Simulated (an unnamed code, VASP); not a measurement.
# TaCr2Co3 in VASP and in the unnamed code

```
CELL_PARAMETERS angstrom
2.57812 4.46544 0.00000
-2.57812 4.46544 0.00000
0.00000 0.00000 3.22650
ATOMIC_POSITIONS crystal
Ta 0.00000 0.00000 0.00000
Co 0.50000 0.50000 0.50000
Co 0.50000 0.00000 0.50000
Co 0.00000 0.50000 0.50000
Cr 0.33330 0.33340 0.00000
Cr 0.66660 0.66670 0.00000
```

Alike in both runs: task single point; functional PBE; k mesh 8 × 8 × 10; occupations fermi-dirac, width 0.0778 eV; no spin polarisation.

|  | VASP | unnamed code |
| --- | --- | --- |
| version | VASP 6.6.1 | unnamed code |
| potentials or method | VASP PAW PBE potentials, release 64 (Ta_pv, Co, Cr_pv) | PAW plane waves |
| plane-wave cutoff (eV) | 520 | 420 |
| valence electrons in the cell | 62 | 92 |

|  | VASP | unnamed code | unnamed code less VASP |
| --- | --- | --- | --- |
| pressure (GPa) | 11.9 | 12.4 | +0.55 |
| traceless stress, the component that is largest in VASP (GPa) | 27.69 | 28.26 | +0.567 |

VASP's potentials hold 62 valence electrons a cell and the unnamed code's 92, so a difference there can come from the potentials and not from the codes. The unnamed code's warnings: structure snapped to symmetry.

Neither program's run includes spin-orbit coupling.
